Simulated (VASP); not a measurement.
# LaSi15C15 (a cell with a defect) in VASP: single point with HSE06

Aim: the single point of LaSi15C15 (a cell with a defect) with HSE06.

Everything below comes from runs of VASP 6.6.1. Logs are shortened: lines on timing, memory, paths and dates and some standing lists are left out, and cuts for length are marked.

### Step 1. The cell of the first run

The cell holds a defect, 31 atoms: a = 7.586 Å, b = 7.586 Å, c = 7.586 Å, α = 109.47°, β = 109.47°, γ = 109.47°.

### Step 2. Single point, HSE06, collinear spin

Input file POSCAR:

```
LaSi15C15
1.0
   -4.3797050000      4.3797050000     -4.3797050000
    4.3797050000      4.3797050000      4.3797050000
    4.3797050000     -4.3797050000     -4.3797050000
Si La C
15 1 15
Direct
   -0.0036980300     -0.0063964200      0.7443843200
   -0.0158395700      0.2498085000      0.5073755500
    0.0020844900      0.5124185200      0.2505441300
   -0.0034951600      0.7444840200     -0.0076175400
    0.2640333600      0.0051587200      0.5183134500
    0.2526229500      0.5062125700      0.0007341000
    0.2495244500      0.7487614700      0.7488791400
    0.5044561800      0.0014185700      0.2495538500
    0.5053197600      0.2498448500      0.0063914600
    0.5089268900      0.4945366400      0.7630575300
    0.5019657700      0.7553455800      0.4978056800
    0.7394816900     -0.0126346100     -0.0120632700
    0.7544489300      0.2499327900      0.7531446500
    0.7529651900      0.4983805200      0.4981031400
    0.7507400800      0.7511052100      0.2499753600
    0.2305054000      0.2499830800      0.2953341900
    0.0022310700      0.2499133400      0.7570854600
    0.0045298500      0.5043644000      0.5004234500
    0.0044808300      0.7666414400      0.2547546800
    0.2532382700      0.0008269800      0.7566421600
   -0.0402370000     -0.0417764600     -0.0427848100
    0.2515018400      0.5416461000      0.2489555700
    0.2515050900      0.7532517900     -0.0031112200
    0.5088907200      0.0074952600      0.5052052800
    0.5280439800      0.2498512900      0.2526452300
    0.5023397400      0.4989270300      0.0057063000
    0.4876369000      0.7330347200      0.7379627700
    0.7499195100     -0.0045869800      0.2458069000
    0.7532998300      0.2498980100      0.0001152600
    0.7514648200      0.4923681200      0.7477069700
    0.7482422400      0.7466069400      0.4935668800
```

Input file INCAR.step1:

```
  ALGO = Normal
  EDIFF = 1E-5
  ENCUT = 520
  GGA = PE
  GGA_COMPAT = F
  ISIF = 2
  ISMEAR = -1
  ISPIN = 2
  LASPH = T
  LMAXMIX = 6
  LORBIT = 11
  LREAL = Auto
  LWAVE = T
  MAGMOM = 0 0.09 0 0 0.01 0 0 0 0 0.01 0 0 0.01 0 0 0.05 0.02 0.03 0 0 0 0 0.02 0.03 0.01 0 0 0.03 0 0.03 0.02
  NBANDS = 90
  NELM = 200
  NUPDOWN = 1.0
  PREC = Accurate
  SIGMA = 0.01
```

Input file INCAR.step2:

```
  ALGO = Normal
  EDIFF = 1E-6
  ENCUT = 520
  GGA = PE
  GGA_COMPAT = F
  HFSCREEN = 0.2079
  ISIF = 2
  ISMEAR = -1
  ISPIN = 2
  ISTART = 1
  LASPH = T
  LCHARG = T
  LELF = T
  LHFCALC = T
  LMAXMIX = 6
  LORBIT = 11
  LREAL = Auto
  LVHAR = T
  LWAVE = F
  MAGMOM = 0 0.09 0 0 0.01 0 0 0 0 0.01 0 0 0.01 0 0 0.05 0.02 0.03 0 0 0 0 0.02 0.03 0.01 0 0 0.03 0 0.03 0.02
  NBANDS = 90
  NELM = 200
  NUPDOWN = 1.0
  PREC = Accurate
  PRECFOCK = Fast
  SIGMA = 0.01
```

Input file KPOINTS:

```
Automatic mesh
0
Gamma
  1 1 1
  0.25 0.25 0.25
```

Potentials or basis: VASP PAW PBE potentials, release 64 (Si, La, C).

On the command line:

```
cat potpaw_PBE.64/Si/POTCAR potpaw_PBE.64/La/POTCAR potpaw_PBE.64/C/POTCAR > POTCAR
cp INCAR.step1 INCAR
mpirun -np 1 vasp_std > vasp.out
cp INCAR.step2 INCAR
mpirun -np 1 vasp_std > vasp.out
```

OUTCAR:

```text
EDIFF = 1E-6
   ENCUT = 520
   GGA = PE
   HFSCREEN = 0.2079
   ISIF = 2
   ISMEAR = -1
   ISPIN = 2
   ISTART = 1
   LASPH = T
   LHFCALC = T
   LORBIT = 11
   LREAL = Auto
   NELM = 200
   NUPDOWN = 1.0
   PREC = Accurate
   PRECFOCK = Fast

 ion  position               nearest neighbor table
   1  0.996  0.994  0.744-  21 1.81  31 1.89  17 1.90  20 1.90   2 3.06   5 3.06  15 3.06  11 3.06
                            14 3.07   4 3.08   7 3.09  13 3.09  12 3.10
   2  0.984  0.250  0.507-  17 1.85  28 1.91  18 1.91  16 2.84  13 2.95   8 2.97  14 2.97   1 3.06
                             6 3.06  15 3.09   7 3.09
   3  0.002  0.512  0.251-  22 1.83  18 1.91  19 1.91  29 1.93  15 3.04   4 3.04   5 3.06  16 3.07
                            14 3.08   9 3.08  13 3.08   7 3.09  11 3.10   6 3.10
   4  0.997  0.744  0.992-  21 1.82  30 1.88  23 1.90  19 1.92  10 3.02   3 3.04  14 3.06   6 3.06
                            13 3.06   7 3.08   1 3.08  12 3.10  15 3.12   8 3.15  16 3.16
   5  0.264  0.005  0.518-  20 1.85  24 1.89  19 1.93  16 2.92   7 3.02   9 3.02  11 3.02  10 3.03
                            13 3.04   3 3.06   1 3.06
   6  0.253  0.506  0.001-  22 1.81  23 1.89  17 1.90  26 1.90   2 3.06   7 3.06   4 3.06  10 3.06
                             8 3.07  11 3.08  15 3.09  13 3.09   3 3.10
   7  0.250  0.749  0.749-  23 1.87  18 1.87  27 1.88  20 1.88   5 3.02  12 3.04   6 3.06   4 3.08
                            14 3.08   1 3.09   3 3.09   2 3.09   8 3.10   9 3.10  11 3.12
   8  0.504  0.001  0.250-  25 1.82  28 1.89  23 1.91  24 1.91   2 2.97   9 3.04  11 3.06   6 3.07
                            15 3.08  12 3.08  14 3.08   7 3.10  13 3.12   4 3.15  16 3.26
   9  0.505  0.250  0.006-  25 1.82  29 1.90  20 1.90  26 1.90  10 3.02   5 3.02   8 3.04  14 3.05
                            12 3.08   3 3.08   7 3.10  15 3.11  13 3.11
  10  0.509  0.495  0.763-  26 1.85  30 1.89  27 1.93  16 2.91  15 3.02   9 3.02   4 3.02   5 3.03
                            13 3.04  12 3.06   6 3.06
  11  0.502  0.755  0.498-  22 1.82  24 1.88  31 1.90  27 1.92   5 3.02  12 3.04   8 3.06   1 3.06
                            13 3.06  15 3.08   6 3.08   3 3.10   7 3.12  14 3.15  16 3.16
  12  0.739  0.987  0.988-  21 1.83  28 1.91  27 1.91  29 1.93   7 3.04  11 3.04  10 3.06  16 3.07
                             8 3.08   9 3.08  13 3.08  15 3.09   4 3.10   1 3.10
  13  0.754  0.250  0.753-  30 1.86  24 1.86  17 1.87  29 1.88   2 2.95  10 3.04   5 3.04   4 3.06
                            11 3.06  12 3.08   3 3.08   6 3.09   1 3.09   9 3.11  14 3.12   8 3.12
  14  0.753  0.498  0.498-  25 1.82  18 1.89  31 1.91  30 1.91   2 2.97   9 3.05   4 3.06   1 3.07
                             7 3.08   3 3.08   8 3.08  15 3.10  13 3.12  11 3.15  16 3.26
  15  0.751  0.751  0.250-  31 1.87  28 1.87  19 1.88  26 1.88  10 3.02   3 3.04   1 3.06   8 3.08
                            11 3.08   6 3.09  12 3.09   2 3.09  14 3.10   9 3.11   4 3.12
  16  0.231  0.250  0.295-  22 2.32  21 2.32  25 2.38   2 2.84  10 2.91   5 2.92   3 3.07  12 3.07
                            11 3.16   4 3.16  14 3.26   8 3.26
  17  0.002  0.250  0.757-   2 1.85  13 1.87   1 1.90   6 1.90
  18  0.005  0.504  0.500-   7 1.87  14 1.89   2 1.91   3 1.91
  19  0.004  0.767  0.255-  15 1.88   3 1.91   4 1.92   5 1.93
  20  0.253  0.001  0.757-   5 1.85   7 1.88   9 1.90   1 1.90
  21  0.960  0.958  0.957-   1 1.81   4 1.82  12 1.83  16 2.32
  22  0.252  0.542  0.249-   6 1.81  11 1.82   3 1.83  16 2.32
  23  0.252  0.753  0.997-   7 1.87   6 1.89   4 1.90   8 1.91
  24  0.509  0.007  0.505-  13 1.86  11 1.88   5 1.89   8 1.91
  25  0.528  0.250  0.253-   9 1.82   8 1.82  14 1.82  16 2.38
  26  0.502  0.499  0.006-  10 1.85  15 1.88   9 1.90   6 1.90
  27  0.488  0.733  0.738-   7 1.88  12 1.91  11 1.92  10 1.93
  28  0.750  0.995  0.246-  15 1.87   8 1.89   2 1.91  12 1.91
  29  0.753  0.250  0.000-  13 1.88   9 1.90  12 1.93   3 1.93
  30  0.751  0.492  0.748-  13 1.86   4 1.88  10 1.89  14 1.91
  31  0.748  0.747  0.494-  15 1.87   1 1.89  11 1.90  14 1.91

  LATTYP: Found a body centered cubic cell.
 ALAT       =     8.7594100000

  Lattice vectors:

 A1 = (  -4.3797050000,   4.3797050000,  -4.3797050000)
 A2 = (   4.3797050000,   4.3797050000,   4.3797050000)
 A3 = (   4.3797050000,  -4.3797050000,  -4.3797050000)

Analysis of symmetry for initial positions (statically):
=====================================================================
 Subroutine PRICEL returns:
 Original cell was already a primitive cell.

 Routine SETGRP: Setting up the symmetry group for a
 body centered cubic supercell.

 Subroutine GETGRP returns: Found  1 space group operations
 (whereof  1 operations were pure point group operations)
 out of a pool of 48 trial point group operations.
[... 167 lines left out ...]
   IBRION =     -1    ionic relax: 0-MD 1-quasi-New 2-CG
   NFREE  =      0    steps in history (QN), initial steepest desc. (CG)
   ISIF   =      2    stress and relaxation
   ISYM   =      3    0-nonsym 1-usesym 2-fastsym
   POTIM  = 0.5000    time-step for ionic-motion
   TEBEG  =    0.0;   TEEND  =   0.0 temperature during run
   PSTRESS=    0.0 pullay stress
   NELECT =     131.0000    total number of electrons
   NUPDOWN=       1.0000    fix difference up-down
   EMIN   =  10.00;   EMAX   =-10.00  energy-range for DOS
   EFERMI =   0.00;   METHOD = LEGACY
   ISMEAR =    -1;   SIGMA  =   0.01  broadening in eV -4-tet -1-fermi 0-gaus
   EFERMI_NEDOS =   21; number of points for ismear=-14 and -15
   IALGO  =     38    algorithm
   IMIX   =      1    mixing-type and parameters
     AMIX     =   0.40;   BMIX     =  1.00
     AMIX_MAG =   1.60;   BMIX_MAG =  1.00
  volume/ion in A,a.u.               =      10.84        73.15
  Fermi-wavevector in a.u.,A,eV,Ry     =   1.195915  2.259952 19.459233  1.430213
  Thomas-Fermi vector in A             =   2.331869
   LORBIT       =     11    0 simple, 1 ext, 2 COOP (PROOUT), +10 PAW based schemes
   GGA     = PE    functional components
   LHFCALC =     T    Hartree Fock is set to
   PRECFOCK=fast      Normal, Fast or Accurate (Low or Medium for compatibility)
   ENCUT4O =  -1.0   cutoff for four orbital integrals eV
   NKREDX  =     1    reduce k-point grid by
   NKREDY  =     1    reduce k-point grid by
   NKREDZ  =     1    reduce k-point grid by
   AEXX    =    0.2500 exact exchange contribution
   HFSCREEN=    0.2079 screening length (either q_TF or 0.3 A-1)
   HFSCREENC=   0.2079 screening length for correlation (either q_TF or 0.3 A-1)
   ENCUTFOCK=  -1.0 apply spherical cutoff to Coloumb kernel
   IVDW    =     0    specifies the selected vdW correction
   LEPSILON=     F    determine dielectric tensor
   LRPA    =     F    only Hartree local field effects (RPA)
 spin polarized calculation
  energy-cutoff  :      520.00
  volume of cell :      336.04
 maximum number of plane-waves:      9024
 NGX is ok and might be reduce to    56
  NGX = 30; NGY = 30; NGZ = 30

 number of electron     131.0000003 magnetization       1.0000000

 Free energy of the ion-electron system (eV)
  ---------------------------------------------------
  ext. energy  EPLUGINS =         0.00000000
  ---------------------------------------------------
  free energy    TOTEN  =      -259.72495762 eV

  energy without entropy =     -259.72495762  energy(sigma->0) =     -259.72495762

 E-fermi :   8.1782     XC(G=0):  -9.3390

 val. band max:        9.2811393959   @ k =   0.2500   0.2500   0.2500
 cond. band min:      10.5763042856   @ k =   0.2500   0.2500   0.2500
 fundamental gap:      1.2951648897
 Fermi energy:         9.5208146053

 spin component 1

 k-point     1 :       0.2500    0.2500    0.2500
  band No.  band energies     occupation
      1     -24.8630      1.00000
      2      -9.0391      1.00000
      3      -8.9345      1.00000
      4      -8.6253      1.00000
      5      -7.6455      1.00000
      6      -7.6089      1.00000
[... 69 lines left out ...]
     76      12.4872      0.00000
     77      12.7959      0.00000
 Fermi energy:         8.1782151736

 spin component 2

 k-point     1 :       0.2500    0.2500    0.2500
  band No.  band energies     occupation
      1     -24.7902      1.00000
      2      -9.0162      1.00000
      3      -8.8318      1.00000
      4      -8.5222      1.00000
      5      -7.5852      1.00000
      6      -7.5826      1.00000
[... 69 lines left out ...]
     76      12.5473      0.00000
     77      12.8408      0.00000
 [bands above 77 left out]

------------------------ aborting loop because EDIFF is reached ----------------------------------------

  FORCE on cell =-STRESS in cart. coord.  units (eV):
  Direction    XX          YY          ZZ          XY          YZ          ZX
  --------------------------------------------------------------------------------------
  -------------------------------------------------------------------------------------
  Total        6.4471979      6.4855384     13.4452588     -3.4379353      0.4821915     -0.4726851
  in kB       30.7388073     30.9216067     64.1040076    -16.3913119      2.2989821     -2.2536573
  external PRESSURE =      41.9214739 kB  Pullay stress =       0.0000000 kB

 VOLUME and BASIS-vectors are now :
 -----------------------------------------------------------------------------
  energy-cutoff  :      520.00
  volume of cell :      336.04
      direct lattice vectors                 reciprocal lattice vectors
    -4.379705000  4.379705000 -4.379705000     0.000000000  0.114162940 -0.114162940
     4.379705000  4.379705000  4.379705000     0.114162940  0.114162940  0.000000000
     4.379705000 -4.379705000 -4.379705000     0.114162940  0.000000000 -0.114162940

 POSITION                                       TOTAL-FORCE (eV/Angst)
 -----------------------------------------------------------------------------------
      3.24837      5.45502     -3.27200         0.049423     -0.115224     -0.029463
     -0.99409      3.18226     -5.43840         0.141010     -0.137613      0.105191
      3.33242      1.15606      1.13780        -0.009323      0.089667     -0.033342
      3.24257      3.27868     -5.45012        -0.003588      0.044402      0.106549
      1.13627     -1.09108     -3.40385        -0.034221     -0.060095     -0.260126
      1.11386      3.32026      1.10743         0.109644     -0.039739     -0.022347
[... 23 lines left out ...]
      2.13997      2.17289     -4.40950         0.011633     -0.011381     -0.008687
      2.15452      4.38532     -2.16884        -0.016883      0.040457      0.016113
 -----------------------------------------------------------------------------------
    total drift:                                0.039314     -0.035333      0.041055

  FREE ENERGIE OF THE ION-ELECTRON SYSTEM (eV)
  ---------------------------------------------------
  free  energy   TOTEN  =      -259.7249576152 eV

  energy  without entropy=     -259.7249576152  energy(sigma->0) =     -259.72495762

 total charge

# of ion       s       p       d       f       tot
--------------------------------------------------
    1        0.709   0.995   0.000   0.000   1.704
    2        0.745   0.979   0.000   0.000   1.724
    3        0.712   0.979   0.000   0.000   1.691
    4        0.715   0.996   0.000   0.000   1.710
    5        0.736   0.941   0.000   0.000   1.678
    6        0.709   0.994   0.000   0.000   1.704
[... 23 lines left out ...]
   30        0.841   1.708   0.000   0.000   2.550
   31        0.834   1.712   0.000   0.000   2.546
--------------------------------------------------
tot         25.480  46.101   1.110   0.218  72.909

 magnetization (x)

# of ion       s       p       d       f       tot
--------------------------------------------------
    1       -0.000   0.000   0.000   0.000   0.000
    2        0.036   0.138   0.000   0.000   0.174
    3       -0.000   0.001   0.000   0.000   0.000
    4       -0.000   0.003   0.000   0.000   0.003
    5        0.005   0.017   0.000   0.000   0.022
    6       -0.000   0.000   0.000   0.000   0.000
[... 23 lines left out ...]
   30        0.003   0.022   0.000   0.000   0.025
   31        0.002   0.014   0.000   0.000   0.016
--------------------------------------------------
tot          0.078   0.336   0.062   0.032   0.507
```

It took 55 min on 1 thread of Intel Xeon 8259CL, shared host; peak memory 0.74 GiB.

Results:

```
Free energy                                           : -259.7250 eV
Pressure                                              : 4.2 GPa
Largest force                                         : 0.269 eV/Å
Net moment                                            : 1.00 μB per cell
Site moments                                          : Si +0.00, +0.17, +0.02, +0.01 (each value once); La +0.11; C +0.01, +0.03, -0.00, +0.00, +0.02 (each value once) μB
Valence electrons inside the program's atomic spheres : Si 1.70, 1.72, 1.69, 1.71, 1.68, 1.73, 1.74 (each value once); La 9.04; C 2.56, 2.54, 2.51, 2.55, 2.61, 2.60, 2.52 (each value once)
```

Forces in eV/Å, atoms in the order of the input:
```
Si   0.049 -0.115 -0.029
Si   0.141 -0.138  0.105
Si  -0.009  0.090 -0.033
Si  -0.004  0.044  0.107
Si  -0.034 -0.060 -0.260
Si   0.110 -0.040 -0.022
Si   0.002 -0.029 -0.008
Si  -0.026  0.053  0.023
Si   0.034 -0.024 -0.066
Si   0.075  0.033 -0.248
Si  -0.031  0.005  0.108
Si  -0.098  0.012 -0.039
Si   0.006 -0.016  0.002
Si  -0.070  0.031  0.027
Si   0.027 -0.021 -0.005
La  -0.066  0.056  0.159
C   -0.027  0.024  0.078
C    0.039 -0.022 -0.010
C    0.030 -0.002  0.050
C   -0.057  0.036  0.040
C    0.004 -0.023 -0.011
C    0.018 -0.003 -0.005
C   -0.042  0.013  0.006
C    0.010 -0.010 -0.017
C   -0.045  0.060 -0.075
C   -0.032  0.058  0.042
C    0.003 -0.019  0.044
C    0.017 -0.044 -0.024
C   -0.020  0.023  0.054
C    0.012 -0.011 -0.009
C   -0.017  0.040  0.016
```

Stress tensor (GPa, compression positive):
```
 3.07 -1.64 -0.23
-1.64  3.09  0.23
-0.23  0.23  6.41
```

Caveat: the k points lie up to 1.01 Å⁻¹ apart, too coarse for converged energies, forces and pressures; the PAW data sets were made with another functional, which shifts forces and pressure a little; spin-orbit coupling is left out, which moves the levels of the heavy elements; the total moment is fixed, so each spin has its own Fermi level and the state may be an excited one.
